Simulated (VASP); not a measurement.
# Rb2Se3I (Pmm2) in VASP: single point with PBE

Aim: the single point of Rb2Se3I with PBE.

All numbers are computed with VASP 6.6.1; they aren't measurements. Logs are shortened: lines on timing, memory, paths and dates and some standing lists are left out, and cuts for length are marked.

## Step 1: The cell of the first run

It takes space group Pmm2 (No. 25, orthorhombic). The conventional cell has a = 4.824 Å, b = 4.851 Å, c = 10.446 Å, α = 90.00°, β = 90.00°, γ = 90.00°. Within 4.5 Å of Rb (site symmetry mm2) lie 10 Se at 3.42 to 4.13 Å and 2 I at 3.97 Å. Within 4.9 Å of Rb (site symmetry mm2) lie 4 I at 3.75 Å and 6 Se at 4.22 to 4.29 Å and 4 Rb at 4.82 to 4.85 Å. Se (site symmetry mm2) has 3 Se at 2.33 to 2.56 Å within 3.1 Å. Within 3.1 Å of Se (site symmetry mm2) lie 1 Se at 2.33 Å. Within 3.4 Å of Se (site symmetry mm2) lie 2 Se at 2.56 Å. Within 4.9 Å of I (site symmetry mm2) lie 6 Rb at 3.75 to 3.97 Å and 3 Se at 3.95 to 4.13 Å and 4 I at 4.82 to 4.85 Å.

The cell was generated, and may not be a known phase.

## Step 2: Single point, PBE

File INCAR:

```
SYSTEM = Rb2Se3I
PREC = Accurate
ENCUT = 500
EDIFF = 1E-6
ISMEAR = 0
SIGMA = 0.1
LREAL = .FALSE.
LASPH = .TRUE.
NELM = 120
ALGO = Normal
ISIF = 2
LWAVE = .FALSE.
LCHARG = .FALSE.
GGA = PE
NBANDS = 30
GGA_COMPAT = .FALSE.
```

File KPOINTS:

```
Automatic mesh
0
G
  4 4 2
  0 0 0
```

File POSCAR:

```
Rb2Se3I
1.0
    4.8512703195      0.0000000000      0.0000000000
    0.0000000000      4.8238178940      0.0000000000
    0.0000000000      0.0000000000     10.4457895369
Rb Se I
2 3 1
Direct
    0.0000000000      0.0000000000      0.0453444167
    0.0000000000      0.5000000000      0.4941190013
    0.5000000000      0.5000000000      0.8241478173
    0.5000000000      0.5000000000      0.0476496885
    0.5000000000      0.0000000000      0.7419313528
    0.5000000000      0.0000000000      0.3468077536
```

Potentials or basis: VASP PAW PBE potentials, release 64 (Rb_sv, Se, I).

On the command line:

```
$ cat potpaw_PBE.64/Rb_sv/POTCAR potpaw_PBE.64/Se/POTCAR potpaw_PBE.64/I/POTCAR > POTCAR
$ mpirun -np 1 vasp_std > vasp.out
```

OUTCAR:

```text
SYSTEM = Rb2Se3I
   PREC = Accurate
   ENCUT = 500
   EDIFF = 1E-6
   ISMEAR = 0
   LREAL = .FALSE.
   LASPH = .TRUE.
   NELM = 120
   ISIF = 2
   GGA = PE

 ion  position               nearest neighbor table
   1  0.000  0.000  0.045-   4 3.42   4 3.42   4 3.42   4 3.42   6 3.97   6 3.97   5 3.99   5 3.99
                             3 4.13   3 4.13   3 4.13   3 4.13   2 5.27   2 5.27
   2  0.000  0.500  0.494-   6 3.75   6 3.75   6 3.75   6 3.75   3 4.22   3 4.22   5 4.29   5 4.29
                             5 4.29   5 4.29   1 5.27   1 5.27
   3  0.500  0.500  0.824-   4 2.33   5 2.56   5 2.56   1 4.13   1 4.13   1 4.13   1 4.13   2 4.22
                             2 4.22
   4  0.500  0.500  0.048-   3 2.33   1 3.42   1 3.42   1 3.42   1 3.42
   5  0.500  0.000  0.742-   3 2.56   3 2.56   1 3.99   1 3.99   2 4.29   2 4.29   2 4.29   2 4.29

   6  0.500  0.000  0.347-   2 3.75   2 3.75   2 3.75   2 3.75   1 3.97   1 3.97

  LATTYP: Found a simple orthorhombic cell.
 ALAT       =     4.8238178940
 B/A-ratio  =     1.0056910161
 C/A-ratio  =     2.1654610034

  Lattice vectors:

 A1 = (   0.0000000000,  -4.8238178940,   0.0000000000)
 A2 = (   4.8512703195,   0.0000000000,   0.0000000000)
 A3 = (   0.0000000000,   0.0000000000,  10.4457895369)

Analysis of symmetry for initial positions (statically):
=====================================================================
 Subroutine PRICEL returns:
 Original cell was already a primitive cell.

 Routine SETGRP: Setting up the symmetry group for a
 simple orthorhombic supercell.

 Subroutine GETGRP returns: Found  4 space group operations
 (whereof  4 operations were pure point group operations)
 out of a pool of  8 trial point group operations.

The static configuration has the point symmetry C_2v.

Analysis of symmetry for dynamics (positions and initial velocities):
=====================================================================
 Subroutine PRICEL returns:
 Original cell was already a primitive cell.

 Routine SETGRP: Setting up the symmetry group for a
 simple orthorhombic supercell.

 Subroutine GETGRP returns: Found  4 space group operations
 (whereof  4 operations were pure point group operations)
 out of a pool of  8 trial point group operations.

The dynamic configuration has the point symmetry C_2v.

 Subroutine INISYM returns: Found  4 space group operations
 (whereof  4 operations are pure point group operations),
 and found     1 'primitive' translations

----------------------------------------------------------------------------------------

                                     Primitive cell

  volume of cell :     244.4487

  direct lattice vectors                    reciprocal lattice vectors
     4.851270320  0.000000000  0.000000000     0.206131577  0.000000000  0.000000000
     0.000000000  4.823817894  0.000000000     0.000000000  0.207304675  0.000000000
     0.000000000  0.000000000 10.445789537     0.000000000  0.000000000  0.095732352

  length of vectors
     4.851270320  4.823817894 10.445789537     0.206131577  0.207304675  0.095732352

  position of ions in fractional coordinates (direct lattice)
     0.000000000  0.000000000  0.045344417
     0.000000000  0.500000000  0.494119001
     0.500000000  0.500000000  0.824147817
     0.500000000  0.500000000  0.047649689
     0.500000000  0.000000000  0.741931353
     0.500000000  0.000000000  0.346807754

  ion indices of the primitive-cell ions
   primitive index   ion index
                 1           1
                 2           2
                 3           3
                 4           4
                 5           5
                 6           6

----------------------------------------------------------------------------------------

 KPOINTS: Automatic mesh

Automatic generation of k-mesh.
 Grid dimensions read from file:
 generate k-points for:    4    4    2

 Generating k-lattice:

  Cartesian coordinates                     Fractional coordinates (reciprocal lattice)
     0.051532894  0.000000000  0.000000000     0.250000000  0.000000000  0.000000000
     0.000000000  0.051826169  0.000000000     0.000000000  0.250000000  0.000000000
     0.000000000  0.000000000  0.047866176     0.000000000  0.000000000  0.500000000

  Length of vectors
     0.051532894  0.051826169  0.047866176

  Shift w.r.t. Gamma in fractional coordinates (k-lattice)
     0.000000000  0.000000000  0.000000000

 Subroutine IBZKPT returns following result:
 ===========================================

 Found     18 irreducible k-points:

 Following reciprocal coordinates:
            Coordinates               Weight
  0.000000  0.000000  0.000000      1.000000
  0.250000  0.000000  0.000000      2.000000
  0.500000  0.000000  0.000000      1.000000
  0.000000  0.250000  0.000000      2.000000
  0.250000  0.250000  0.000000      4.000000
  0.500000  0.250000  0.000000      2.000000
[... 10 lines left out ...]
  0.250000  0.500000  0.500000      2.000000
  0.500000  0.500000  0.500000      1.000000
   k-points           NKPTS =     18   k-points in BZ     NKDIM =     18   number of bands    NBANDS=     30
   number of dos      NEDOS =    301   number of ions     NIONS =      6
   total plane-waves  NPLWV = 103680
   dimension x,y,z NGX =    36 NGY =   36 NGZ =   80
   dimension x,y,z NGXF=    72 NGYF=   72 NGZF=  160
   ions per type =               2   3   1
   NGX,Y,Z   is equivalent  to a cutoff of  12.34, 12.41, 12.73 a.u.
   NGXF,Y,Z  is equivalent  to a cutoff of  24.67, 24.81, 25.46 a.u.
 SYSTEM =  Rb2Se3I
   PREC   = accura    normal or accurate (medium, high low for compatibility)
   ISTART =      0    job   : 0-new  1-cont  2-samecut
   ICHARG =      2    charge: 1-file 2-atom 10-const
   ISPIN  =      1    spin polarized calculation?
   LNONCOLLINEAR =      F non collinear calculations
   LSORBIT =      F    spin-orbit coupling
   LASPH  =      T    aspherical Exc in radial PAW
   ENCUT  =  500.0 eV  36.75 Ry    6.06 a.u.   8.84  8.79 19.05*2*pi/ulx,y,z
   NELM   =    120;   NELMIN=  2; NELMDL= -5     # of ELM steps
   EDIFF  = 0.1E-05   stopping-criterion for ELM
   LREAL  =      F    real-space projection
   EDIFFG = 0.1E-04   stopping-criterion for IOM
   NSW    =      0    number of steps for IOM
   IBRION =     -1    ionic relax: 0-MD 1-quasi-New 2-CG
   NFREE  =      0    steps in history (QN), initial steepest desc. (CG)
   ISIF   =      2    stress and relaxation
   ISYM   =      2    0-nonsym 1-usesym 2-fastsym
   POTIM  = 0.5000    time-step for ionic-motion
   TEBEG  =    0.0;   TEEND  =   0.0 temperature during run
   PSTRESS=    0.0 pullay stress
   NELECT =      43.0000    total number of electrons
   NUPDOWN=      -1.0000    fix difference up-down
   EMIN   =  10.00;   EMAX   =-10.00  energy-range for DOS
   EFERMI =   0.00;   METHOD = LEGACY
   ISMEAR =     0;   SIGMA  =   0.10  broadening in eV -4-tet -1-fermi 0-gaus
   EFERMI_NEDOS =   21; number of points for ismear=-14 and -15
   IALGO  =     38    algorithm
   IMIX   =      4    mixing-type and parameters
     AMIX     =   0.40;   BMIX     =  1.00
     AMIX_MAG =   1.60;   BMIX_MAG =  1.00
  volume/ion in A,a.u.               =      40.74       274.94
  Fermi-wavevector in a.u.,A,eV,Ry     =   0.917280  1.733407 11.447969  0.841402
  Thomas-Fermi vector in A             =   2.042231
   LORBIT       =      0    0 simple, 1 ext, 2 COOP (PROOUT), +10 PAW based schemes
   GGA     = PE    functional components
   LHFCALC =     F    Hartree Fock is set to
   AEXX    =    0.0000 exact exchange contribution
   IVDW    =     0    specifies the selected vdW correction
   LEPSILON=     F    determine dielectric tensor
   LRPA    =     F    only Hartree local field effects (RPA)
 non-spin polarized calculation
 Gauss-broadening in eV      SIGMA  =   0.10
  energy-cutoff  :      500.00
  volume of cell :      244.45
 maximum number of plane-waves:      6230
 NGX is ok and might be reduce to    36
   NGX = 17   NGY = 17   NGZ = 39

 number of electron      43.0000000 magnetization

 Free energy of the ion-electron system (eV)
  ---------------------------------------------------
  ext. energy  EPLUGINS =         0.00000000
  ---------------------------------------------------
  free energy    TOTEN  =       -18.29109738 eV

  energy without entropy =      -18.27351002  energy(sigma->0) =      -18.28230370

 E-fermi :   0.7492     XC(G=0):  -7.3631

 val. band max:        0.6970958663   @ k =   0.0000   0.5000   0.0000
 cond. band min:       0.7524889682   @ k =   0.2500   0.5000   0.0000
 fundamental gap:      0.0553931019
 Fermi energy:         0.7492307491

 k-point     1 :       0.0000    0.0000    0.0000
  band No.  band energies     occupation
      1     -26.0575      2.00000
      2     -25.4263      2.00000
      3     -14.2043      2.00000
      4     -11.5947      2.00000
      5     -10.7580      2.00000
      6     -10.1173      2.00000
[... 22 lines left out ...]
     29       5.5564      0.00000
     30       6.8701      0.00000

 k-point     2 :       0.2500    0.0000    0.0000
  band No.  band energies     occupation
      1     -26.0563      2.00000
      2     -25.4246      2.00000
      3     -14.1975      2.00000
      4     -11.6135      2.00000
      5     -10.7846      2.00000
      6     -10.1646      2.00000
[... 22 lines left out ...]
     29       6.3588      0.00000
     30       6.6493      0.00000

 k-point     3 :       0.5000    0.0000    0.0000
  band No.  band energies     occupation
      1     -26.0550      2.00000
      2     -25.4229      2.00000
      3     -14.1909      2.00000
      4     -11.6321      2.00000
      5     -10.8138      2.00000
      6     -10.1712      2.00000
[... 484 lines left out ...]
     29       6.3417      0.00000
     30       6.5839      0.00000

 k-point    18 :       0.5000    0.5000    0.5000
  band No.  band energies     occupation
      1     -26.0526      2.00000
      2     -25.4199      2.00000
      3     -13.6877      2.00000
      4     -11.8242      2.00000
      5     -10.5815      2.00000
      6     -10.5651      2.00000
[... 22 lines left out ...]
     29       6.0133      0.00000
     30       6.2775      0.00000

------------------------ aborting loop because EDIFF is reached ----------------------------------------

  FORCE on cell =-STRESS in cart. coord.  units (eV):
  Direction    XX          YY          ZZ          XY          YZ          ZX
  --------------------------------------------------------------------------------------
  -------------------------------------------------------------------------------------
  Total        0.2384276      0.1580556      0.1015464      0.0000000      0.0000000      0.0000000
  in kB        1.5627141      1.0359356      0.6655604      0.0000000      0.0000000      0.0000000
  external PRESSURE =       1.0880700 kB  Pullay stress =       0.0000000 kB

 VOLUME and BASIS-vectors are now :
 -----------------------------------------------------------------------------
  energy-cutoff  :      500.00
  volume of cell :      244.45
      direct lattice vectors                 reciprocal lattice vectors
     4.851270320  0.000000000  0.000000000     0.206131577  0.000000000  0.000000000
     0.000000000  4.823817894  0.000000000     0.000000000  0.207304675  0.000000000
     0.000000000  0.000000000 10.445789537     0.000000000  0.000000000  0.095732352

 POSITION                                       TOTAL-FORCE (eV/Angst)
 -----------------------------------------------------------------------------------
      0.00000      0.00000      0.47366         0.000000      0.000000      0.008012
      0.00000      2.41191      5.16146         0.000000      0.000000     -0.010471
      2.42564      2.41191      8.60887         0.000000      0.000000     -0.009171
      2.42564      2.41191      0.49774         0.000000      0.000000      0.000420
      2.42564      0.00000      7.75006         0.000000      0.000000      0.011066
      2.42564      0.00000      3.62268         0.000000      0.000000      0.000145
 -----------------------------------------------------------------------------------
    total drift:                                0.000000     -0.000000     -0.000138

  FREE ENERGIE OF THE ION-ELECTRON SYSTEM (eV)
  ---------------------------------------------------
  free  energy   TOTEN  =       -18.2910973832 eV

  energy  without entropy=      -18.2735100197  energy(sigma->0) =      -18.28230370
```

Wall time 66 s (1 thread of Intel Xeon 8481C, shared host); peak memory 0.37 GiB.

What came out:

* Free energy: -18.2911 eV
* Pressure: 0.1 GPa
* Largest force: 0.011 eV/Å
* Band gap on the k mesh: zero (an odd number of electrons rules out a gap without spin polarisation)

Forces in eV/Å, atoms in the order of the input:
```
Rb   0.000  0.000  0.008
Rb   0.000  0.000 -0.010
Se   0.000  0.000 -0.009
Se   0.000  0.000  0.000
Se   0.000  0.000  0.011
I    0.000  0.000  0.000
```

Caveat: spin-orbit coupling is left out, which moves the levels of the heavy elements; an odd number of electrons without spin polarisation forces a metal; a magnetic or distorted state may lie lower.

The gap in the log of VASP goes by the Fermi energy; the results here count the filled bands.